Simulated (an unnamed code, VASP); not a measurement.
## One calculation of Sn4Mo, two programs

File INCAR:

```
ALGO     = Normal         # electronic algorithm
EDIFF    = 1E-6           # SCF threshold, eV
ENCUT    = 520            # plane-wave cutoff, eV
ISIF     = 2              # what is computed and relaxed
ISMEAR   = -1             # smearing method
LASPH    = T              # aspherical terms in the spheres
LCHARG   = F              # write CHGCAR
LREAL    = F              # projectors in reciprocal space
LWAVE    = F              # write WAVECAR
NBANDS   = 81             # bands
NELM     = 80             # most SCF steps
PREC     = Accurate       # precision mode
SIGMA    = 0.1442         # smearing width, eV
```

KPOINTS

```
k-points
0
Gamma
  5 5 5
```

POSCAR

```
Sn4Mo
1.0
    5.8579733600      0.0000000000      0.0000000000
    2.9289861900     -6.1407826400      0.0000000000
    2.2619513500      0.0000000000     -6.0051002100
Mo Sn
2 8
Direct
    0.0624100000      0.8751800000      0.7500000000
    0.9375900000      0.1248200000      0.2500000000
    0.3623600000      0.8228200000      0.3220300000
    0.8148200000      0.8228200000      0.1779700000
    0.6376400000      0.1771800000      0.6779700000
    0.1851800000      0.1771800000      0.8220300000
    0.4950300000      0.5577000000      0.8100400000
    0.9472700000      0.5577000000      0.6899600000
    0.5049700000      0.4423000000      0.1899600000
    0.0527300000      0.4423000000      0.3100400000
```

Input for the unnamed code:

```yaml
crystal:
  lattice:
    - [5.85797336, 0.0, 0.0]
    - [2.92898619, -6.14078264, 0.0]
    - [2.26195135, 0.0, -6.00510021]
  atoms:
    - { symbol: Mo, position: [0.06241, 0.87518, 0.75] }
    - { symbol: Mo, position: [0.93759, 0.12482, 0.25] }
    - { symbol: Sn, position: [0.36236, 0.82282, 0.32203] }
    - { symbol: Sn, position: [0.81482, 0.82282, 0.17797] }
    - { symbol: Sn, position: [0.63764, 0.17718, 0.67797] }
    - { symbol: Sn, position: [0.18518, 0.17718, 0.82203] }
    - { symbol: Sn, position: [0.49503, 0.5577, 0.81004] }
    - { symbol: Sn, position: [0.94727, 0.5577, 0.68996] }
    - { symbol: Sn, position: [0.50497, 0.4423, 0.18996] }
    - { symbol: Sn, position: [0.05273, 0.4423, 0.31004] }
  symmetry: { tolerance: 0.0003 }
kpoints:
  mp_grid: { grid: [5, 5, 5], shift: [0, 0, 0] }
  band_path:
    path:
      - [0.0, 0.0, 0.0]
      - [0.0, -0.5, 0.0]
      - [0.0, -0.5, -0.5]
      - [0.0, 0.0, -0.5]
      - [0.0, 0.0, 0.0]
      - [-0.5, -0.5, -0.5]
      - [0.0, 0.0, 0.0]
      - [-0.5, -0.5, 0.0]
    npoints: 8
magnetization:
  spin_polarized: false
scf:
  occupations: { method: fermi_dirac, width: 0.1442 }
  lower_state_search: "off"
  max_iter: 200
hamiltonian:
  pseudopotentials: { kind: paw }
  xc: lda
basis:
  ecutwfc: 420
  fft_grid_basis: typed
output:
  forces: true
  stress: true
  eigenvalues: true
  bader: true
  populations: true
  elf: true
  write_potential: true
  volumetric_format: npy
  dos:
    e_range: [-12, 8]
    de: 0.05
    projected: { site_lists: { Mo: [Mo], Sn: [Sn] } }
checkpoint:
  read: saved_state
```

Alike in both runs: task single point; functional LDA; k mesh 5 × 5 × 5; occupations fermi-dirac, width 0.1442 eV; no spin polarisation.

|  | VASP | unnamed code |
| --- | --- | --- |
| version | VASP 6.6.1 | unnamed code |
| potentials or method | VASP PAW LDA potentials, release 64 (Mo_sv, Sn_d) | PAW plane waves |
| plane-wave cutoff (eV) | 520 | 420 |
| valence electrons in the cell | 140 | 140 |

|  | VASP | unnamed code | unnamed code less VASP |
| --- | --- | --- | --- |
| pressure (GPa) | 26.3 | 25.8 | -0.49 |
| traceless stress, the component that is largest in VASP (GPa) | -6.29 | -6.25 | +0.044 |
| rms of the force components (eV/Å) | 2.457 | 2.440 | -0.0167 |

LDA's correlation is that of Perdew and Zunger in VASP and of Perdew and Wang (1992) in the unnamed code. Atom by atom the forces differ by 0.018 eV/Å (rms over components). The unnamed code's warnings: structure snapped to symmetry.
